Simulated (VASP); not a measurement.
Runs of VASP 6.6.1 on Ta. The structure is that of space group Im-3m (No. 229), or close to it. The cells are those of the table. 

```csv
cell,gap on the mesh (eV),pressure (GPa)
"a = 2.844 Å, angles 109.5°, 1 atom",none,4.7
"a = 2.819 Å, angles 109.5°, 1 atom",none,10.8
"a = 2.863 Å, angles 109.5°, 1 atom",none,0.6
"a = 2.853 Å, angles 109.5°, 1 atom",none,(a)
"a = 2.858 Å, angles 109.5°, 1 atom",none,1.6
"a = 2.831 Å, angles 109.5°, 1 atom",none,(b)
"a = 2.800 Å, angles 109.5°, 1 atom",none,15.9
```

Alike in all rows: task single point; level r2SCAN; potentials or basis VASP PAW PBE potentials, release 64 (Ta_pv); no spin polarisation; k mesh 24 × 24 × 24; cutoff (eV) 520; smearing fermi-dirac 0.08 eV.

Problem. Fill in the values left out.

Solution. (a) 2.7; (b) 7.8.

Caveats: the PAW data sets were made with another functional, which shifts forces and pressure a little; spin-orbit coupling is left out, which moves the levels of the heavy elements; the cell stands under pressure (at least some runs).

A k mesh can miss the band edges, and the runs leave out spin-orbit coupling on Ta.

A gap of «none» marks levels without a gap at the run's occupations.

Time and hardware: 7 timed runs behind this (r2SCAN single point) needed 8.6 to 12 min of wall time each (median 9.6 min), on one MPI rank of AMD EPYC 7R43 (Zen 3). Launch command: `mpirun -np 1 vasp_std > vasp.out`. The hosts were shared with other jobs, which can slow a run.
